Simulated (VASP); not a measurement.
**Co: single point with PBE**

Co:

```xyz
1
Lattice="-1.3830 1.3830 1.3830 1.3830 -1.3830 1.3830 1.3830 1.3830 -1.3830" Properties=species:S:1:pos:R:3 pbc="T T T"
Co    0.0000    0.0000    0.0000
```

```
Program             : VASP 6.6.1
Task                : single point
Functional          : PBE
Potentials or basis : VASP PAW PBE potentials, release 64 (Co)
Cutoff              : 520 eV
k mesh              : 26 × 26 × 26
Occupations         : fermi-dirac, width 0.1 eV
Spin                : no spin polarisation
```

* Pressure: -0.8 GPa

Levels at points of the mesh, in eV from the Fermi level:
```
           k point  band 1  band 2  band 3  band 4  band 5  band 6  band 7  band 8  band 9  band 10
(0.00, 0.00, 0.00)   -8.90   -1.82   -1.82   -1.82   -0.28   -0.28   26.05   26.05   26.05    31.67
(0.50, 0.00, 0.00)   -4.62   -2.94   -0.32   -0.08    0.41    0.89    7.71   19.15   21.04    24.57
(0.50, 0.50, 0.50)   -4.28   -4.28    0.62    0.62    0.62   10.28   10.28   10.28   16.43    16.43
```

Run time: 47 s on 1 thread of Intel Xeon 6975P-C, with other jobs on the host, peak memory 0.17 GiB.

Caveat: the run has no spin polarisation. Spin polarisation is off, so any magnetic state and its effect on volume and gap are missing.
